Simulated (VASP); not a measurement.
A run of VASP 6.6.1 is set up as follows.

The input INCAR:

```
SYSTEM = AlP
PREC = Accurate ; ENCUT = 400
EDIFF = 1E-6 ; ISMEAR = 0
SIGMA = 0.02 ; LREAL = .False.
LASPH = .True. ; NELM = 120
ALGO = Normal ; ISIF = 2
LWAVE = .False. ; LCHARG = .False.
LDIPOL = .True. ; IDIPOL = 3
DIPOL = 0.5 0.5 0.500 ; NBANDS = 11
GGA_COMPAT = .False. ; NELMDL = -8
```

Contents of KPOINTS:

```
Automatic mesh
0
Gamma
  9 9 1
  0 0 0
```

File POSCAR:

```
AlP
1.0
    3.9010000000      0.0000000000      0.0000000000
   -1.9505000000      3.3783651002      0.0000000000
    0.0000000000      0.0000000000     28.0000000000
Al P
1 1
Direct
    0.3333333333      0.6666666667      0.5000000000
    0.6666666667      0.3333333333      0.5000000000
```

Potentials or basis: VASP PAW LDA potentials, release 64 (Al, P).

Launch:

```console
$ cat potpaw_LDA.64/Al/POTCAR potpaw_LDA.64/P/POTCAR > POTCAR
$ mpirun -np 1 vasp_std > vasp.out
```

Problem. Estimate the band gap on the k mesh.

Solution. 2.30 eV (least direct gap 2.59 eV).

The LDA single point behind this (2 atoms in its input) took 61 s (wall time) on one MPI rank of Intel Xeon Platinum 8375C (Ice Lake). The host was shared with other jobs.
